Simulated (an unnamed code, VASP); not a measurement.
## HfV in VASP and in the unnamed code

File INCAR:

```
PREC     = Accurate       # precision mode
ENCUT    = 500            # plane-wave cutoff, eV
EDIFF    = 1E-6           # SCF threshold, eV
ISMEAR   = -1             # smearing method
SIGMA    = 0.1            # smearing width, eV
LREAL    = False          # projectors in reciprocal space
LASPH    = True           # aspherical terms in the spheres
NELM     = 120            # most SCF steps
ALGO     = Normal         # electronic algorithm
ISIF     = 2              # what is computed and relaxed
LWAVE    = False          # write WAVECAR
LCHARG   = False          # write CHGCAR
GGA      = PE             # functional
NBANDS   = 18             # bands
GGA_COMPAT= False
```

File KPOINTS:

```
regular mesh
0
Gamma
  11 11 11
```

POSCAR

```
HfV
1.0
    3.1170840000      0.0000000000      0.0000000000
    0.0000000000      3.1170840000      0.0000000000
    0.0000000000      0.0000000000      3.1170840000
Hf V
1 1
Direct
    0.0000000000      0.0000000000      0.0000000000
    0.5000000000      0.5000000000      0.5000000000
```

Input for the unnamed code:

```yaml
crystal:
  lattice:
    - [3.117084, 0.0, 0.0]
    - [0.0, 3.117084, 0.0]
    - [0.0, 0.0, 3.117084]
  atoms:
    - { symbol: Hf, position: [0.0, 0.0, 0.0] }
    - { symbol: V, position: [0.5, 0.5, 0.5] }
  symmetry: { tolerance: 0.0003 }
kpoints:
  mp_grid: { grid: [11, 11, 11], shift: [0, 0, 0] }
  band_path:
    path:
      - [0.0, 0.0, 0.0]
      - [0.0, 0.5, 0.0]
      - [0.5, 0.5, 0.0]
      - [0.0, 0.0, 0.0]
      - [0.5, 0.5, 0.5]
      - [0.0, 0.5, 0.0]
      - [0.5, 0.5, 0.5]
      - [0.5, 0.5, 0.0]
    npoints: 8
magnetization:
  spin_polarized: false
scf:
  occupations: { method: fermi_dirac }
  lower_state_search: "off"
  max_iter: 200
hamiltonian:
  pseudopotentials: { kind: paw }
  xc: pbe
basis:
  ecutwfc: 420
  fft_grid_basis: typed
output:
  forces: true
  stress: true
  eigenvalues: true
  bader: true
  populations: true
  elf: true
  write_potential: true
  volumetric_format: npy
  dos:
    e_range: [-12, 8]
    de: 0.05
    projected: { site_lists: { Hf: [Hf], V: [V] } }
checkpoint:
  read: saved_state
```

Alike in both runs: task single point; functional PBE; k mesh 11 × 11 × 11; no spin polarisation.

|  | VASP | unnamed code |
| --- | --- | --- |
| version | VASP 6.6.1 | unnamed code |
| potentials or method | VASP PAW PBE potentials, release 64 (Hf_pv, V_sv), cutoff 500 eV | PAW plane waves |
| occupations | fermi-dirac, width 0.1 eV | fermi-dirac |
| valence electrons in the cell | 23 | 39 |

```csv
,VASP,unnamed code,unnamed code less VASP
pressure (GPa),27.5,27.7,+0.24
```

VASP's potentials hold 23 valence electrons a cell and the unnamed code's 39, so a difference there can come from the potentials and not from the codes.

Neither program's run includes spin-orbit coupling.
